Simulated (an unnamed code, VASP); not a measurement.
Cu: VASP beside the unnamed code

```
CELL_PARAMETERS angstrom
0.00000 1.82500 1.82500
1.82500 0.00000 1.82500
1.82500 1.82500 0.00000
ATOMIC_POSITIONS crystal
Cu 0.00000 0.00000 0.00000
```

Alike in both runs: task single point; functional LDA; k mesh 8 × 8 × 8; occupations gaussian, width 0.1 eV; no spin polarisation.

|  | VASP | unnamed code |
| --- | --- | --- |
| version | VASP 6.6.1 | unnamed code |
| potentials or method | VASP PAW LDA potentials, release 64 (Cu), cutoff 600 eV | scalar-relativistic, plane waves, PAW |
| valence electrons in the cell | 11 | 19 |

```csv
,VASP,unnamed code,unnamed code less VASP
gap on the k mesh at the Fermi level (eV),none,none,-
pressure (GPa),-14.2,-15.0,-0.83
```

LDA's correlation is that of Perdew and Zunger in VASP and of Perdew and Wang (1992) in the unnamed code. A gap of «none» marks a metal or a gap that the smearing closes. VASP's potentials hold 11 valence electrons a cell and the unnamed code's 19, so a difference there can come from the potentials and not from the codes.

The k mesh is coarse, so the values compare programs but aren't converged.

How long it took:

|  | VASP | unnamed code |
| --- | --- | --- |
| wall time | not given | 0.38 s |
| run on | 1 core | 3 threads |
| processor | Intel Xeon 6975P-C | Intel Xeon at 2.3 GHz |
| launch command | `mpirun -np 1 vasp_std > vasp.out` | `dft run input.yaml --threads 3 --pin off --max-ram 6144MiB --backend cpu --events-out ev --progress --plain --runs-dir out` |

Each run was timed once on a host shared with other jobs, which can slow it. A run may also have computed things that aren't shown. The unnamed code was a development build.
